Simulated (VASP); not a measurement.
# P: relaxation of cell and atoms with PBEsol+D3(BJ)

Crystal: P.

```xyz
1
Lattice="-1.2884 1.2884 1.2884 1.2884 -1.2884 1.2884 1.2884 1.2884 -1.2884" Properties=species:S:1:pos:R:3 pbc="T T T"
P     0.0000    0.0000    0.0000
```

This isn't the form of P at room conditions, which is orthorhombic.

| Quantity | Value |
| --- | --- |
| Program | VASP 6.6.1 |
| Task | relaxation of cell and atoms |
| Functional | PBEsol |
| Dispersion | D3(BJ) |
| Potentials or basis | VASP PAW PBE potentials, release 64 (P) |
| Cutoff | 500 eV |
| k mesh | 24 × 24 × 24 |
| Occupations | gaussian, width 0.1 eV |
| Spin | no spin polarisation |
| Target pressure | 48 GPa |
| Dipole correction | no |
| Further INCAR settings | ALGO = Normal; EDIFF = 1e-07; IBRION = 2; EDIFFG = -0.004; NSW = 70; ISIF = 3 |

```yaml
Relaxed_volume: 10.23 Å³/atom
Relaxed_cell: a = 2.369 Å, b = 2.369 Å, c = 2.369 Å, α = 109.47°, β = 109.47°, γ = 109.47°
Space_group_after_relaxing_to_0.1_Å: Im-3m (No. 229)
Energy_change_on_relaxing_the_run_minimises_the_enthalpy: -826.7 meV/atom
Ionic_steps: 19
Pressure_after_relaxing: 48.0 GPa
Band_gap_on_the_k_mesh: zero (an odd number of electrons rules out a gap without spin polarisation)
Dispersion_energy_per_atom: -0.560 eV
```

Step by step:
```
step  energy change (eV)  largest force (eV/Å)  pressure (GPa)  volume (Å³)
   1              0.0000                0.0000          119.63         8.55
   2             -1.1383                0.0000           -8.61        14.22
   3             -0.8794                0.0000           42.66        10.42
   4             -0.8332                0.0000           47.32        10.25
   5             -0.8225                0.0000           48.38        10.22
   6             -0.8225                0.0000           48.37        10.22
   7             -0.8227                0.0000           48.35        10.22
   8             -0.8227                0.0000           48.35        10.22
   9             -0.8227                0.0000           48.35        10.22
  10             -0.8227                0.0000           48.35        10.22
  11             -0.8227                0.0000           48.35        10.22
  12             -0.8227                0.0000           48.35        10.22
  13             -0.8228                0.0000           48.35        10.22
  14             -0.8228                0.0000           48.34        10.22
  15             -0.8230                0.0000           48.33        10.22
  16             -0.8232                0.0000           48.31        10.22
  17             -0.8237                0.0000           48.26        10.22
  18             -0.8247                0.0000           48.16        10.22
  19             -0.8267                0.0000           47.97        10.23
```

Final structure:
```yaml
crystal:
  lattice:
    - [-1.36756, 1.36756, 1.36756]
    - [1.36756, -1.36756, 1.36756]
    - [1.36756, 1.36756, -1.36756]
  atoms:
    - { symbol: P, position: [0.00000, 0.00000, 0.00000] }
```

Levels at points of the mesh, in eV from the Fermi level:
```tsv
k point	band 1	band 2	band 3	band 4	band 5	band 6
(0.00, 0.00, 0.00)	-20.56	10.94	10.94	10.94	12.86	12.86
(0.50, 0.00, 0.00)	-11.36	-10.99	3.74	6.78	7.16	9.74
(0.50, 0.50, 0.50)	-3.59	-3.59	-3.59	-1.21	0.31	0.31
```

Wall time 80 s on 1 thread of Intel(R) Xeon(R) Processor (Emerald Rapids), on a shared host, peak memory 0.13 GiB.

Caveat: the cell is relaxed towards a set pressure, so the run minimises the enthalpy, not the energy; the volume moved by over 15 % at a fixed basis, so the end points are rough; the PAW data sets were made with another functional, which shifts forces and pressure a little; an odd number of electrons without spin polarisation forces a metal; a magnetic or distorted state may lie lower.
